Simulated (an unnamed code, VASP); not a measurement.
**Hf2TeW2S in VASP and in the unnamed code**

File INCAR:

```
SYSTEM = Hf2TeW2S
PREC = Accurate
ENCUT = 600
EDIFF = 1E-7
ISMEAR = 0
SIGMA = 0.1
LREAL = .False.
LASPH = .True.
NELM = 60
ALGO = Normal
ISIF = 3
LWAVE = .False.
LCHARG = .False.
GGA = PE
IBRION = 2
NSW = 90
EDIFFG = -0.04
```

KPOINTS

```
regular mesh
0
Gamma
  6 6 4
  0 0 0
```

POSCAR

```
Hf2TeW2S
1.0
    4.6413570441      0.0000000000      0.0000000000
   -2.3206785221      4.0195331083      0.0000000000
    0.0000000000      0.0000000000      6.4001801807
Hf Te W S
2 1 2 1
Direct
    0.3333333333      0.6666666667      0.6238417589
    0.6666666667      0.3333333333      0.3761582411
    0.0000000000      0.0000000000      0.0000000000
    0.3333333333      0.6666666667      0.0564740750
    0.6666666667      0.3333333333      0.9435259250
    0.0000000000      0.0000000000      0.5000000000
```

Input for the unnamed code:

```yaml
crystal:
  lattice:
    - [4.6413570441, 0.0, 0.0]
    - [-2.3206785221, 4.0195331083, 0.0]
    - [0.0, 0.0, 6.4001801807]
  atoms:
    - { symbol: Hf, position: [0.3333333333, 0.6666666667, 0.6238417589] }
    - { symbol: Hf, position: [0.6666666667, 0.3333333333, 0.3761582411] }
    - { symbol: Te, position: [0.0, 0.0, 0.0] }
    - { symbol: W, position: [0.3333333333, 0.6666666667, 0.056474075] }
    - { symbol: W, position: [0.6666666667, 0.3333333333, 0.943525925] }
    - { symbol: S, position: [0.0, 0.0, 0.5] }
basis:
  ecutwfc: 420
kpoints:
  mp_grid: { grid: [6, 6, 4] }
hamiltonian:
  xc: pbe
scf:
  occupations: { method: gaussian, width: 0.1 }
  lower_state_search: "off"
output:
  forces: true
  stress: true
  eigenvalues: true
relax:
  adjacent_minimum: "off"
  f_tol: 0.04
  max_steps: 70
  cell: { stress_tol: 0.4 }
```

Alike in both runs: task relaxation of cell and atoms; functional PBE; k mesh 6 × 6 × 4; occupations gaussian, width 0.1 eV; no spin polarisation.

|  | VASP | unnamed code |
| --- | --- | --- |
| version | VASP 6.6.1 | unnamed code |
| potentials or method | VASP PAW PBE potentials, release 64 (Hf_pv, Te, W_sv, S) | scalar-relativistic, plane waves, PAW |
| plane-wave cutoff (eV) | 600 | 420 |
| valence electrons in the cell | 60 | 102 |

VASP gave:

* gap on the k mesh at the Fermi level, each at its own relaxed structure (eV): none
* relaxed volume (Å³/atom): 19.56
* relaxed length of the cell vector where the two differ most in proportion (Å): 6.233

Q: Which values does the unnamed code return?

A: gap on the k mesh at the Fermi level, each at its own relaxed structure (eV): none; relaxed volume (Å³/atom): 19.59; relaxed length of the cell vector where the two differ most in proportion (Å): 6.240.

A gap of «none» marks a metal or a gap that the smearing closes. VASP's potentials hold 60 valence electrons a cell and the unnamed code's 102, so a difference there can come from the potentials and not from the codes.

Spin-orbit coupling is off throughout.

Time and hardware:

|  | VASP | unnamed code |
| --- | --- | --- |
| wall time | not given | 114 s |
| run on | 1 core | 1 thread |
| processor | Intel Xeon Platinum 8488C (Sapphire Rapids) | Intel Xeon at 2.5 GHz (Skylake/Cascade Lake) |
| launch command | `mpirun -np 1 vasp_std > vasp.out` | `dft run input.yaml --threads 1 --pin off --max-ram 2560MiB --backend cpu --events-out ev --progress --plain --runs-dir out` |

Each run was timed once on a shared host, so it is rough. The unnamed code's time covers its whole relaxation, of 5 steps. The unnamed code was a development build. These times show the scale of the cost.
